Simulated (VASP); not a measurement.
Wanted: the native input for a VASP 6.6.1 run.

- Task: single point
- Functional: PBE
- Potentials or basis: VASP PAW PBE potentials, release 64 (Sn_d, O)
- Cutoff: 520 eV
- k mesh: 6 × 6 × 8
- Occupations: gaussian, width 0.05 eV
- Spin: no spin polarisation
- Dipole correction: no
- Further INCAR settings: ALGO = Normal; EDIFF = 1e-06; NBANDS = 35

The structure of SnO2 lies in POSCAR:

```
SnO2
1.0
    4.8277273231      0.0000000000      0.0000000000
    0.0000000000      4.8277273231      0.0000000000
    0.0000000000      0.0000000000      3.2377445101
Sn O
2 4
Direct
    0.0000000000      0.0000000000      0.0000000000
    0.5000000000      0.5000000000      0.5000000000
    0.3065766742      0.3065766742      0.0000000000
    0.8065766742      0.1934233258      0.5000000000
    0.1934233258      0.8065766742      0.5000000000
    0.6934233258      0.6934233258      0.0000000000
```

These files were run (other wordings do the same):

INCAR

```
ALGO = Normal ; EDIFF = 1E-6
ENCUT = 520 ; GGA = PE
ISIF = 2 ; ISMEAR = 0
LASPH = True ; LCHARG = False
LREAL = False ; LWAVE = False
NBANDS = 35 ; NELM = 80
PREC = Accurate ; SIGMA = 0.05
```

KPOINTS

```
k-points
0
Gamma
  6 6 8
```

Potentials or basis: VASP PAW PBE potentials, release 64 (Sn_d, O).

Launch:

```bash
$ cat potpaw_PBE.64/Sn_d/POTCAR potpaw_PBE.64/O/POTCAR > POTCAR
$ mpirun -np 1 vasp_std > vasp.out
```

It gave:

* Pressure: 0.6 GPa
* Largest force: 0.017 eV/Å
* Band gap on the k mesh: 0.67 eV

Caveat: semilocal functionals underestimate gaps, and a narrow one can read as zero; spin-orbit coupling is left out, which moves the levels of the heavy elements.

It took 71 s on 1 thread of AMD EPYC 9R45 96-Core Processor (Zen 5) (shared host), peak memory 0.21 GiB.
